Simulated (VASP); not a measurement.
# ScWSe2O2 (P6/mmm) in VASP: single point with PBE

Aim: the single point of ScWSe2O2 with PBE.

Everything below comes from runs of VASP 6.6.1. Logs are shortened: lines on timing, memory, paths and dates and some standing lists are left out, and cuts for length are marked.

## Step 1: The cell of the first run

Symmetry: P6/mmm, No. 191, hexagonal system. The conventional cell has a = 4.384 Å, b = 4.384 Å, c = 5.940 Å, α = 90.00°, β = 90.00°, γ = 120.00°. Within 3.3 Å of Sc (site symmetry 6/mmm) lie 6 O at 2.53 Å and 2 W at 2.97 Å. Within 3.3 Å of W (site symmetry 6/mmm) lie 6 Se at 2.53 Å and 2 Sc at 2.97 Å. Se (site symmetry -6m2) has 3 Se at 2.53 Å and 3 W at 2.53 Å and 2 O at 2.97 Å within 3.3 Å. O (site symmetry -6m2) has 3 O at 2.53 Å and 3 Sc at 2.53 Å and 2 Se at 2.97 Å within 3.3 Å.

The cell was generated, and may not be a known phase.

## Step 2: Single point, PBE

The input, INCAR:

```
SYSTEM = ScWSe2O2
ALGO = Normal
EDIFF = 1E-6
ENCUT = 600
GGA = PE
GGA_COMPAT = .FALSE.
ISIF = 2
ISMEAR = 0
LASPH = .TRUE.
LCHARG = .FALSE.
LREAL = .FALSE.
LWAVE = .FALSE.
NBANDS = 34
NELM = 120
PREC = Accurate
SIGMA = 0.15
```

The input, KPOINTS:

```
k-points
0
G
  3 3 2
  0 0 0
```

The input, POSCAR:

```
ScWSe2O2
1.0
    4.3838508758      0.0000000000      0.0000000000
   -2.1919254379      3.7965262248      0.0000000000
    0.0000000000      0.0000000000      5.9400792509
Sc W Se O
1 1 2 2
Direct
    0.0000000000      0.0000000000      0.0000000000
    0.0000000000      0.0000000000      0.5000000000
    0.3333333333      0.6666666667      0.5000000000
    0.6666666667      0.3333333333      0.5000000000
    0.3333333333      0.6666666667      0.0000000000
    0.6666666667      0.3333333333      0.0000000000
```

Potentials or basis: VASP PAW PBE potentials, release 64 (Sc_sv, W_sv, Se, O).

Command:

```console
$ cat potpaw_PBE.64/Sc_sv/POTCAR potpaw_PBE.64/W_sv/POTCAR potpaw_PBE.64/Se/POTCAR potpaw_PBE.64/O/POTCAR > POTCAR
$ mpirun -np 1 vasp_std > vasp.out
```

OUTCAR:

```text
SYSTEM = ScWSe2O2
   EDIFF = 1E-6
   ENCUT = 600
   GGA = PE
   ISIF = 2
   ISMEAR = 0
   LASPH = .TRUE.
   LREAL = .FALSE.
   NELM = 120
   PREC = Accurate

 ion  position               nearest neighbor table
   1  0.000  0.000  0.000-   5 2.53   6 2.53   5 2.53   6 2.53   6 2.53   5 2.53   2 2.97   2 2.97

   2  0.000  0.000  0.500-   3 2.53   4 2.53   3 2.53   4 2.53   4 2.53   3 2.53   1 2.97   1 2.97

   3  0.333  0.667  0.500-   4 2.53   2 2.53   4 2.53   2 2.53   2 2.53   4 2.53
   4  0.667  0.333  0.500-   3 2.53   2 2.53   3 2.53   2 2.53   2 2.53   3 2.53
   5  0.333  0.667  0.000-   1 2.53   1 2.53   1 2.53
   6  0.667  0.333  0.000-   1 2.53   1 2.53   1 2.53

  LATTYP: Found a hexagonal cell.
 ALAT       =     4.3838508758
 C/A-ratio  =     1.3549911754

  Lattice vectors:

 A1 = (   4.3838508758,   0.0000000000,   0.0000000000)
 A2 = (  -2.1919254379,   3.7965262248,   0.0000000000)
 A3 = (   0.0000000000,   0.0000000000,   5.9400792509)

Analysis of symmetry for initial positions (statically):
=====================================================================
 Subroutine PRICEL returns:
 Original cell was already a primitive cell.

 Routine SETGRP: Setting up the symmetry group for a
 hexagonal supercell.

 Subroutine GETGRP returns: Found 24 space group operations
 (whereof 24 operations were pure point group operations)
 out of a pool of 24 trial point group operations.

The static configuration has the point symmetry D_6h.

Analysis of symmetry for dynamics (positions and initial velocities):
=====================================================================
 Subroutine PRICEL returns:
 Original cell was already a primitive cell.

 Routine SETGRP: Setting up the symmetry group for a
 hexagonal supercell.

 Subroutine GETGRP returns: Found 24 space group operations
 (whereof 24 operations were pure point group operations)
 out of a pool of 24 trial point group operations.

The dynamic configuration has the point symmetry D_6h.

 Subroutine INISYM returns: Found 24 space group operations
 (whereof 24 operations are pure point group operations),
 and found     1 'primitive' translations

----------------------------------------------------------------------------------------

                                     Primitive cell

  volume of cell :      98.8631

  direct lattice vectors                    reciprocal lattice vectors
     4.383850876  0.000000000  0.000000000     0.228109949  0.131699341  0.000000000
    -2.191925438  3.796526225  0.000000000     0.000000000  0.263398681  0.000000000
     0.000000000  0.000000000  5.940079251     0.000000000  0.000000000  0.168347922

  length of vectors
     4.383850876  4.383850876  5.940079251     0.263398681  0.263398681  0.168347922

  position of ions in fractional coordinates (direct lattice)
     0.000000000  0.000000000  0.000000000
     0.000000000  0.000000000  0.500000000
     0.333333333  0.666666667  0.500000000
     0.666666667  0.333333333  0.500000000
     0.333333333  0.666666667  0.000000000
     0.666666667  0.333333333  0.000000000

  ion indices of the primitive-cell ions
   primitive index   ion index
                 1           1
                 2           2
                 3           3
                 4           4
                 5           5
                 6           6

----------------------------------------------------------------------------------------

 KPOINTS: k-points

Automatic generation of k-mesh.
 Grid dimensions read from file:
 generate k-points for:    3    3    2

 Generating k-lattice:

  Cartesian coordinates                     Fractional coordinates (reciprocal lattice)
     0.076036650  0.043899780  0.000000000     0.333333333  0.000000000  0.000000000
     0.000000000  0.087799560  0.000000000     0.000000000  0.333333333  0.000000000
     0.000000000  0.000000000  0.084173961     0.000000000  0.000000000  0.500000000

  Length of vectors
     0.087799560  0.087799560  0.084173961

  Shift w.r.t. Gamma in fractional coordinates (k-lattice)
     0.000000000  0.000000000  0.000000000

 Subroutine IBZKPT returns following result:
 ===========================================

 Found      6 irreducible k-points:

 Following reciprocal coordinates:
            Coordinates               Weight
  0.000000  0.000000  0.000000      1.000000
  0.333333  0.000000  0.000000      6.000000
  0.333333  0.333333  0.000000      2.000000
  0.000000  0.000000  0.500000      1.000000
  0.333333  0.000000  0.500000      6.000000
  0.333333  0.333333  0.500000      2.000000
   k-points           NKPTS =      6   k-points in BZ     NKDIM =      6   number of bands    NBANDS=     34
   number of dos      NEDOS =    301   number of ions     NIONS =      6
   total plane-waves  NPLWV =  62208
   dimension x,y,z NGX =    36 NGY =   36 NGZ =   48
   dimension x,y,z NGXF=    72 NGYF=   72 NGZF=   96
   ions per type =               1   1   2   2
   NGX,Y,Z   is equivalent  to a cutoff of  13.65, 13.65, 13.43 a.u.
   NGXF,Y,Z  is equivalent  to a cutoff of  27.30, 27.30, 26.87 a.u.
 SYSTEM =  ScWSe2O2
   PREC   = accura    normal or accurate (medium, high low for compatibility)
   ISTART =      0    job   : 0-new  1-cont  2-samecut
   ICHARG =      2    charge: 1-file 2-atom 10-const
   ISPIN  =      1    spin polarized calculation?
   LNONCOLLINEAR =      F non collinear calculations
   LSORBIT =      F    spin-orbit coupling
   LASPH  =      T    aspherical Exc in radial PAW
   ENCUT  =  600.0 eV  44.10 Ry    6.64 a.u.   8.76  8.76 11.86*2*pi/ulx,y,z
   NELM   =    120;   NELMIN=  2; NELMDL= -5     # of ELM steps
   EDIFF  = 0.1E-05   stopping-criterion for ELM
   LREAL  =      F    real-space projection
   EDIFFG = 0.1E-04   stopping-criterion for IOM
   NSW    =      0    number of steps for IOM
   IBRION =     -1    ionic relax: 0-MD 1-quasi-New 2-CG
   NFREE  =      0    steps in history (QN), initial steepest desc. (CG)
   ISIF   =      2    stress and relaxation
   ISYM   =      2    0-nonsym 1-usesym 2-fastsym
   POTIM  = 0.5000    time-step for ionic-motion
   TEBEG  =    0.0;   TEEND  =   0.0 temperature during run
   PSTRESS=    0.0 pullay stress
   NELECT =      49.0000    total number of electrons
   NUPDOWN=      -1.0000    fix difference up-down
   EMIN   =  10.00;   EMAX   =-10.00  energy-range for DOS
   EFERMI =   0.00;   METHOD = LEGACY
   ISMEAR =     0;   SIGMA  =   0.15  broadening in eV -4-tet -1-fermi 0-gaus
   EFERMI_NEDOS =   21; number of points for ismear=-14 and -15
   IALGO  =     38    algorithm
   IMIX   =      4    mixing-type and parameters
     AMIX     =   0.40;   BMIX     =  1.00
     AMIX_MAG =   1.60;   BMIX_MAG =  1.00
  volume/ion in A,a.u.               =      16.48       111.19
  Fermi-wavevector in a.u.,A,eV,Ry     =   1.295573  2.448279 22.837524  1.678511
  Thomas-Fermi vector in A             =   2.427085
   LORBIT       =      0    0 simple, 1 ext, 2 COOP (PROOUT), +10 PAW based schemes
   GGA     = PE    functional components
   LHFCALC =     F    Hartree Fock is set to
   AEXX    =    0.0000 exact exchange contribution
   IVDW    =     0    specifies the selected vdW correction
   LEPSILON=     F    determine dielectric tensor
   LRPA    =     F    only Hartree local field effects (RPA)
 non-spin polarized calculation
 Gauss-broadening in eV      SIGMA  =   0.15
  energy-cutoff  :      600.00
  volume of cell :       98.86
 maximum number of plane-waves:      3318
 NGX is ok and might be reduce to    36

 number of electron      48.9999992 magnetization

 Free energy of the ion-electron system (eV)
  ---------------------------------------------------
  ext. energy  EPLUGINS =         0.00000000
  ---------------------------------------------------
  free energy    TOTEN  =       -36.73768631 eV

  energy without entropy =      -36.66997635  energy(sigma->0) =      -36.70383133

 E-fermi :   4.6715     XC(G=0): -10.7799

 val. band max:        4.6696027145   @ k =   0.3333   0.0000   0.5000
 cond. band min:       4.8944051043   @ k =   0.0000   0.0000   0.5000
 fundamental gap:      0.2248023898
 Fermi energy:         4.6714604562

 k-point     1 :       0.0000    0.0000    0.0000
  band No.  band energies     occupation
      1     -68.8890      2.00000
      2     -44.8305      2.00000
      3     -33.3304      2.00000
      4     -33.3304      2.00000
      5     -32.9388      2.00000
      6     -23.5639      2.00000
[... 26 lines left out ...]
     33       9.1861      0.00000
     34       9.3050      0.00000

 k-point     2 :       0.3333    0.0000    0.0000
  band No.  band energies     occupation
      1     -68.8889      2.00000
      2     -44.8299      2.00000
      3     -33.3486      2.00000
      4     -33.3350      2.00000
      5     -32.9378      2.00000
      6     -23.5629      2.00000
[... 26 lines left out ...]
     33       9.3902      0.00000
     34       9.5943      0.00000

 k-point     3 :       0.3333    0.3333    0.0000
  band No.  band energies     occupation
      1     -68.8888      2.00000
      2     -44.8296      2.00000
      3     -33.3475      2.00000
      4     -33.3475      2.00000
      5     -32.9373      2.00000
      6     -23.5624      2.00000
[... 26 lines left out ...]
     33       8.1260      0.00000
     34       8.1700      0.00000

 k-point     4 :       0.0000    0.0000    0.5000
  band No.  band energies     occupation
      1     -68.8890      2.00000
      2     -44.8307      2.00000
      3     -33.3303      2.00000
      4     -33.3303      2.00000
      5     -32.9356      2.00000
      6     -23.5746      2.00000
[... 26 lines left out ...]
     33       9.2188      0.00000
     34       9.2735      0.00000

 k-point     5 :       0.3333    0.0000    0.5000
  band No.  band energies     occupation
      1     -68.8889      2.00000
      2     -44.8302      2.00000
      3     -33.3486      2.00000
      4     -33.3350      2.00000
      5     -32.9347      2.00000
      6     -23.5735      2.00000
[... 26 lines left out ...]
     33       9.0103      0.00000
     34      10.7024      0.00000

 k-point     6 :       0.3333    0.3333    0.5000
  band No.  band energies     occupation
      1     -68.8888      2.00000
      2     -44.8299      2.00000
      3     -33.3475      2.00000
      4     -33.3475      2.00000
      5     -32.9342      2.00000
      6     -23.5729      2.00000
[... 26 lines left out ...]
     33       8.1638      0.00000
     34       8.1670      0.00000

------------------------ aborting loop because EDIFF is reached ----------------------------------------

  FORCE on cell =-STRESS in cart. coord.  units (eV):
  Direction    XX          YY          ZZ          XY          YZ          ZX
  --------------------------------------------------------------------------------------
  -------------------------------------------------------------------------------------
  Total        0.0066914      0.0066914     -0.2159523      0.0000000     -0.0000000      0.0000000
  in kB        0.1084409      0.1084409     -3.4997260      0.0000000     -0.0000000      0.0000000
  external PRESSURE =      -1.0942814 kB  Pullay stress =       0.0000000 kB

 VOLUME and BASIS-vectors are now :
 -----------------------------------------------------------------------------
  energy-cutoff  :      600.00
  volume of cell :       98.86
      direct lattice vectors                 reciprocal lattice vectors
     4.383850876  0.000000000  0.000000000     0.228109949  0.131699341  0.000000000
    -2.191925438  3.796526225  0.000000000     0.000000000  0.263398681  0.000000000
     0.000000000  0.000000000  5.940079251     0.000000000  0.000000000  0.168347922

 POSITION                                       TOTAL-FORCE (eV/Angst)
 -----------------------------------------------------------------------------------
      0.00000      0.00000      0.00000        -0.000000      0.000000     -0.000000
      0.00000      0.00000      2.97004        -0.000000      0.000000     -0.000000
     -0.00000      2.53102      2.97004        -0.000000     -0.000000     -0.000000
      2.19193      1.26551      2.97004         0.000000      0.000000     -0.000000
     -0.00000      2.53102      0.00000         0.000000     -0.000000      0.000000
      2.19193      1.26551      0.00000        -0.000000      0.000000     -0.000000
 -----------------------------------------------------------------------------------
    total drift:                               -0.000000      0.000000      0.000000

  FREE ENERGIE OF THE ION-ELECTRON SYSTEM (eV)
  ---------------------------------------------------
  free  energy   TOTEN  =       -36.7376863139 eV

  energy  without entropy=      -36.6699763537  energy(sigma->0) =      -36.70383133
```

Wall time 47 s (1 thread of Intel Xeon (Emerald Rapids), shared host); peak memory 0.25 GiB.

What came out:

```
Free energy            : -36.7377 eV
Pressure               : -0.1 GPa
Band gap on the k mesh : zero (an odd number of electrons rules out a gap without spin polarisation)
```

Stress tensor (GPa, compression positive):
```
 0.01  0.00  0.00
 0.00  0.01  0.00
 0.00  0.00 -0.35
```

Caveat: the k points lie up to 0.55 Å⁻¹ apart, too coarse for converged energies and pressures of a metal; spin-orbit coupling is left out, which moves the levels of the heavy elements; an odd number of electrons without spin polarisation forces a metal; a magnetic or distorted state may lie lower.

The gap in the log of VASP goes by the Fermi energy; the results here count the filled bands.